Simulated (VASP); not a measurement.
# Ir in VASP: single point with PBEsol

Aim: the single point of Ir with PBEsol.

Program: VASP 6.6.1. These are calculated values, not measurements. Logs are shortened: lines on timing, memory, paths and dates and some standing lists are left out, and cuts for length are marked.

## Step 1: The cell of the first run

The cell holds a slab with vacuum, 4 atoms: a = 2.690 Å, b = 2.690 Å, c = 27.863 Å, α = 90.00°, β = 90.00°, γ = 120.00°.

## Step 2: Single point, PBEsol

Input file INCAR:

```
SYSTEM = Ir
PREC = Accurate
ENCUT = 400
EDIFF = 1E-6
ISMEAR = 1
SIGMA = 0.1
LREAL = .False.
LASPH = .True.
NELM = 120
ALGO = Normal
ISIF = 2
LWAVE = .False.
LCHARG = .False.
LDIPOL = .True.
IDIPOL = 3
DIPOL = 0.5 0.5 0.649
GGA = PS
NBANDS = 26
GGA_COMPAT = .False.
NELMDL = -8
```

Input file KPOINTS:

```
regular mesh
0
Gamma
  15 15 1
  0 0 0
```

Input file POSCAR:

```
Ir
1.0
    2.6902190668      0.0000000000      0.0000000000
   -1.3451095334      2.3297980536      0.0000000000
    0.0000000000      0.0000000000     27.8634398015
Ir
4
Direct
    0.6666666667      0.3333333333      0.5298514406
    0.3333333333      0.6666666667      0.6092012801
    0.0000000000      1.0000000000      0.6887130445
    0.6666666667      0.3333333333      0.7664595620
```

Potentials or basis: VASP PAW PBE potentials, release 64 (Ir).

Started as:

```sh
> cat potpaw_PBE.64/Ir/POTCAR > POTCAR
> mpirun -np 1 vasp_std > vasp.out
```

OUTCAR:

```text
SYSTEM = Ir
   PREC = Accurate
   ENCUT = 400
   EDIFF = 1E-6
   ISMEAR = 1
   LREAL = .False.
   LASPH = .True.
   NELM = 120
   ISIF = 2
   GGA = PS
   NELMDL = -8

 ion  position               nearest neighbor table
   1  0.667  0.333  0.530-   2 2.70   2 2.70   2 2.70
   2  0.333  0.667  0.609-   1 2.70   1 2.70   1 2.70   3 2.71   3 2.71   3 2.71
   3  0.000  0.000  0.689-   4 2.67   4 2.67   4 2.67   2 2.71   2 2.71   2 2.71
   4  0.667  0.333  0.766-   3 2.67   3 2.67   3 2.67

  LATTYP: Found a hexagonal cell.
 ALAT       =     2.6902190668
 C/A-ratio  =    10.3573125867

  Lattice vectors:

 A1 = (   2.6902190668,   0.0000000000,   0.0000000000)
 A2 = (  -1.3451095334,   2.3297980536,   0.0000000000)
 A3 = (   0.0000000000,   0.0000000000,  27.8634398015)

Analysis of symmetry for initial positions (statically):
=====================================================================
 Subroutine PRICEL returns:
 Original cell was already a primitive cell.

 Routine SETGRP: Setting up the symmetry group for a
 hexagonal supercell.

 Subroutine GETGRP returns: Found  6 space group operations
 (whereof  6 operations were pure point group operations)
 out of a pool of 24 trial point group operations.

The static configuration has the point symmetry C_3v.

Analysis of symmetry for dynamics (positions and initial velocities):
=====================================================================
 Subroutine PRICEL returns:
 Original cell was already a primitive cell.

 Routine SETGRP: Setting up the symmetry group for a
 hexagonal supercell.

 Subroutine GETGRP returns: Found  6 space group operations
 (whereof  6 operations were pure point group operations)
 out of a pool of 24 trial point group operations.

The dynamic configuration has the point symmetry C_3v.

 Subroutine INISYM returns: Found  6 space group operations
 (whereof  6 operations are pure point group operations),
 and found     1 'primitive' translations

----------------------------------------------------------------------------------------

                                     Primitive cell

  volume of cell :     174.6388

  direct lattice vectors                    reciprocal lattice vectors
     2.690219067  0.000000000  0.000000000     0.371716940  0.214610875  0.000000000
    -1.345109533  2.329798054  0.000000000     0.000000000  0.429221751  0.000000000
     0.000000000  0.000000000 27.863439802     0.000000000  0.000000000  0.035889323

  length of vectors
     2.690219067  2.690219067 27.863439802     0.429221751  0.429221751  0.035889323

  position of ions in fractional coordinates (direct lattice)
     0.666666667  0.333333333  0.529851441
     0.333333333  0.666666667  0.609201280
     0.000000000  0.000000000  0.688713044
     0.666666667  0.333333333  0.766459562

  ion indices of the primitive-cell ions
   primitive index   ion index
                 1           1
                 2           2
                 3           3
                 4           4

----------------------------------------------------------------------------------------

 KPOINTS: regular mesh

Automatic generation of k-mesh.
 Grid dimensions read from file:
 generate k-points for:   15   15    1

 Generating k-lattice:

  Cartesian coordinates                     Fractional coordinates (reciprocal lattice)
     0.024781129  0.014307392  0.000000000     0.066666667  0.000000000  0.000000000
     0.000000000  0.028614783  0.000000000     0.000000000  0.066666667  0.000000000
     0.000000000  0.000000000  0.035889323     0.000000000  0.000000000  1.000000000

  Length of vectors
     0.028614783  0.028614783  0.035889323

  Shift w.r.t. Gamma in fractional coordinates (k-lattice)
     0.000000000  0.000000000  0.000000000

 Subroutine IBZKPT returns following result:
 ===========================================

 Found     27 irreducible k-points:

 Following reciprocal coordinates:
            Coordinates               Weight
  0.000000  0.000000  0.000000      1.000000
  0.066667 -0.000000  0.000000      6.000000
  0.133333 -0.000000  0.000000      6.000000
  0.200000 -0.000000  0.000000      6.000000
  0.266667 -0.000000  0.000000      6.000000
  0.333333 -0.000000  0.000000      6.000000
[... 16 lines left out ...]
  0.333333  0.200000  0.000000     12.000000
  0.400000  0.200000  0.000000      6.000000
 [... further k-points ...]
   k-points           NKPTS =     27   k-points in BZ     NKDIM =     27   number of bands    NBANDS=     26
   number of dos      NEDOS =    301   number of ions     NIONS =      4
   total plane-waves  NPLWV =  62208
   dimension x,y,z NGX =    18 NGY =   18 NGZ =  192
   dimension x,y,z NGXF=    36 NGYF=   36 NGZF=  384
   ions per type =               4
   NGX,Y,Z   is equivalent  to a cutoff of  11.12, 11.12, 11.46 a.u.
   NGXF,Y,Z  is equivalent  to a cutoff of  22.25, 22.25, 22.91 a.u.
 SYSTEM =  Ir
   PREC   = accura    normal or accurate (medium, high low for compatibility)
   ISTART =      0    job   : 0-new  1-cont  2-samecut
   ICHARG =      2    charge: 1-file 2-atom 10-const
   ISPIN  =      1    spin polarized calculation?
   LNONCOLLINEAR =      F non collinear calculations
   LSORBIT =      F    spin-orbit coupling
   LASPH  =      T    aspherical Exc in radial PAW
   ENCUT  =  400.0 eV  29.40 Ry    5.42 a.u.   4.39  4.39 45.44*2*pi/ulx,y,z
   NELM   =    120;   NELMIN=  2; NELMDL= -8     # of ELM steps
   EDIFF  = 0.1E-05   stopping-criterion for ELM
   LREAL  =      F    real-space projection
   EDIFFG = 0.1E-04   stopping-criterion for IOM
   NSW    =      0    number of steps for IOM
   IBRION =     -1    ionic relax: 0-MD 1-quasi-New 2-CG
   NFREE  =      0    steps in history (QN), initial steepest desc. (CG)
   ISIF   =      2    stress and relaxation
   ISYM   =      2    0-nonsym 1-usesym 2-fastsym
   POTIM  = 0.5000    time-step for ionic-motion
   TEBEG  =    0.0;   TEEND  =   0.0 temperature during run
   PSTRESS=    0.0 pullay stress
   NELECT =      36.0000    total number of electrons
   NUPDOWN=      -1.0000    fix difference up-down
   EMIN   =  10.00;   EMAX   =-10.00  energy-range for DOS
   EFERMI =   0.00;   METHOD = LEGACY
   ISMEAR =     1;   SIGMA  =   0.10  broadening in eV -4-tet -1-fermi 0-gaus
   EFERMI_NEDOS =   21; number of points for ismear=-14 and -15
   IALGO  =     38    algorithm
   IMIX   =      4    mixing-type and parameters
     AMIX     =   0.40;   BMIX     =  1.00
     AMIX_MAG =   1.60;   BMIX_MAG =  1.00
  volume/ion in A,a.u.               =      43.66       294.63
  Fermi-wavevector in a.u.,A,eV,Ry     =   0.967079  1.827515 12.724746  0.935242
  Thomas-Fermi vector in A             =   2.096935
   LORBIT       =      0    0 simple, 1 ext, 2 COOP (PROOUT), +10 PAW based schemes
   GGA     = PS    functional components
   LHFCALC =     F    Hartree Fock is set to
   AEXX    =    0.0000 exact exchange contribution
   IVDW    =     0    specifies the selected vdW correction
   LEPSILON=     F    determine dielectric tensor
   LRPA    =     F    only Hartree local field effects (RPA)
 non-spin polarized calculation
 Methfessel and Paxton  Order N= 1 SIGMA  =   0.10
  energy-cutoff  :      400.00
  volume of cell :      174.64
 maximum number of plane-waves:      3245
 NGX is ok and might be reduce to    18

 dipolmoment           0.000000      0.000000      0.003278 electrons x Angstroem

 number of electron      35.9999995 magnetization

 dipolmoment           0.000000      0.000000     -0.000924 electrons x Angstroem

 Free energy of the ion-electron system (eV)
  ---------------------------------------------------
  ext. energy  EPLUGINS =         0.00000000
  ---------------------------------------------------
  free energy    TOTEN  =       -37.23433164 eV

  energy without entropy =      -37.23563523  energy(sigma->0) =      -37.23476617

 E-fermi :  -0.4793     XC(G=0):  -5.2358

 val. band max:       -0.4915476885   @ k =   0.3333  -0.0000   0.0000
 cond. band min:      -0.4480544460   @ k =   0.2667   0.1333   0.0000
 fundamental gap:      0.0434932425
 Fermi energy:        -0.4793157855

 k-point     1 :       0.0000    0.0000    0.0000
  band No.  band energies     occupation
      1     -11.3311      2.00000
      2      -9.8510      2.00000
      3      -8.6427      2.00000
      4      -8.5533      2.00000
      5      -4.7405      2.00000
      6      -4.5455      2.00000
[... 18 lines left out ...]
     25       0.2833     -0.00000
     26       4.9017      0.00000

 k-point     2 :       0.0667   -0.0000    0.0000
  band No.  band energies     occupation
      1     -11.1536      2.00000
      2      -9.6760      2.00000
      3      -8.4670      2.00000
      4      -8.3720      2.00000
      5      -4.8491      2.00000
      6      -4.7801      2.00000
[... 18 lines left out ...]
     25       1.2195     -0.00000
     26       5.0234      0.00000

 k-point     3 :       0.1333   -0.0000    0.0000
  band No.  band energies     occupation
      1     -10.6474      2.00000
      2      -9.1915      2.00000
      3      -7.9913      2.00000
      4      -7.8686      2.00000
      5      -5.3051      2.00000
      6      -5.0828      2.00000
[... 572 lines left out ...]
 k-point    23 :       0.3333    0.2000    0.0000
  band No.  band energies     occupation
      1      -7.4738      2.00000
      2      -7.3949      2.00000
      3      -6.8490      2.00000
      4      -6.5653      2.00000
      5      -6.0854      2.00000
      6      -5.8175      2.00000
[... 18 lines left out ...]
     25       6.6908      0.00000
     26       7.2955      0.00000

 k-point    24 :       0.4000    0.2000    0.0000
  band No.  band energies     occupation
      1      -7.5271      2.00000
      2      -7.3840      2.00000
      3      -6.8956      2.00000
      4      -6.4767      2.00000
      5      -6.1867      2.00000
      6      -5.8577      2.00000
[... 18 lines left out ...]
     25       6.6913      0.00000
     26       6.7556      0.00000

 [... further k-points ...]

------------------------ aborting loop because EDIFF is reached ----------------------------------------

 vacuum level on the upper side and lower side of the slab       (xc-potential included)        -0.021         0.004

  FORCE on cell =-STRESS in cart. coord.  units (eV):
  Direction    XX          YY          ZZ          XY          YZ          ZX
  --------------------------------------------------------------------------------------
  -------------------------------------------------------------------------------------
  Total       -2.0993891     -2.0993891     -0.9578721     -0.0000000      0.0000000     -0.0000000
  in kB      -19.2602921    -19.2602921     -8.7877449     -0.0000000      0.0000000     -0.0000000
  external PRESSURE =     -15.7694430 kB  Pullay stress =       0.0000000 kB

 VOLUME and BASIS-vectors are now :
 -----------------------------------------------------------------------------
  energy-cutoff  :      400.00
  volume of cell :      174.64
      direct lattice vectors                 reciprocal lattice vectors
     2.690219067  0.000000000  0.000000000     0.371716940  0.214610875  0.000000000
    -1.345109533  2.329798054  0.000000000     0.000000000  0.429221751  0.000000000
     0.000000000  0.000000000 27.863439802     0.000000000  0.000000000  0.035889323

 POSITION                                       TOTAL-FORCE (eV/Angst)
 -----------------------------------------------------------------------------------
      1.34511      0.77660     14.76348        -0.000000      0.000000      0.365844
     -0.00000      1.55320     16.97444        -0.000000      0.000000     -0.172003
      0.00000      0.00000     19.18991        -0.000000      0.000000     -0.324212
      1.34511      0.77660     21.35620         0.000000     -0.000000      0.130371
 -----------------------------------------------------------------------------------
    total drift:                                0.000000      0.000000      0.000178

  FREE ENERGIE OF THE ION-ELECTRON SYSTEM (eV)
  ---------------------------------------------------
  free  energy   TOTEN  =       -37.2343316442 eV

  energy  without entropy=      -37.2356352313  energy(sigma->0) =      -37.23476617

 vacuum level on the upper side and lower side of the slab         5.106         5.133
```

Wall time 5 min (1 thread of Intel Xeon 8481C, shared host); peak memory 0.26 GiB.

Results:

```
Free energy            : -37.2343 eV
Largest force          : 0.366 eV/Å
Band gap on the k mesh : zero (bands 18 and 19 overlap by 2.23 eV)
```

Forces in eV/Å, atoms in the order of the input:
```
Ir   0.000  0.000  0.366
Ir   0.000  0.000 -0.172
Ir   0.000  0.000 -0.324
Ir   0.000  0.000  0.130
```

Caveat: the PAW data sets were made with another functional, which shifts forces and pressure a little; spin-orbit coupling is left out, which moves the levels of the heavy elements.

The gap in the log of VASP goes by the Fermi energy; the results here count the filled bands.